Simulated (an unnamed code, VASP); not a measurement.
TlH2: VASP beside the unnamed code

```
CELL_PARAMETERS angstrom
-2.05130 2.05130 3.09483
2.05130 -2.05130 3.09483
2.05130 2.05130 -3.09483
ATOMIC_POSITIONS crystal
Tl 0.00000 0.00000 0.00000
H 0.56352 0.56352 0.00000
H 0.43648 0.43648 0.00000
```

Alike in both runs: functional PBE; k mesh 16 × 16 × 16; occupations gaussian, width 0.1 eV; no spin polarisation.

The unnamed code relaxed the structure, and its values are those at the end. VASP's run is a single point on that final structure, the one shown.

|  | VASP | unnamed code |
| --- | --- | --- |
| version | VASP 6.6.1 | unnamed code |
| potentials or method | VASP PAW PBE potentials, release 64 (Tl_d, H) | scalar-relativistic, plane waves, PAW |
| plane-wave cutoff (eV) | 520 | 420 |
| valence electrons in the cell | 15 | 15 |

|  | VASP | unnamed code | unnamed code less VASP |
| --- | --- | --- | --- |
| gap on the k mesh at the Fermi level (eV) | none | none | - |
| pressure (GPa) | -0.1 | 0.0 | +0.12 |

A gap of «none» marks a metal or a gap that the smearing closes.

Neither program's run includes spin-orbit coupling.

Time and hardware:

|  | VASP | unnamed code |
| --- | --- | --- |
| wall time | not given | 53 s |
| run on | 1 core | 1 thread |
| processor | virtual AMD Turin | Arm Neoverse V2 |
| launch command | `mpirun -np 1 vasp_std > vasp.out` | `dft run input.yaml --threads 1 --pin off --max-ram 2560MiB --backend cpu --events-out ev --progress --plain --runs-dir out` |

Each run was timed once on a shared host, so it is rough. The unnamed code's time covers its whole relaxation, of 5 steps. The unnamed code was a development build. These times show the scale of the cost.
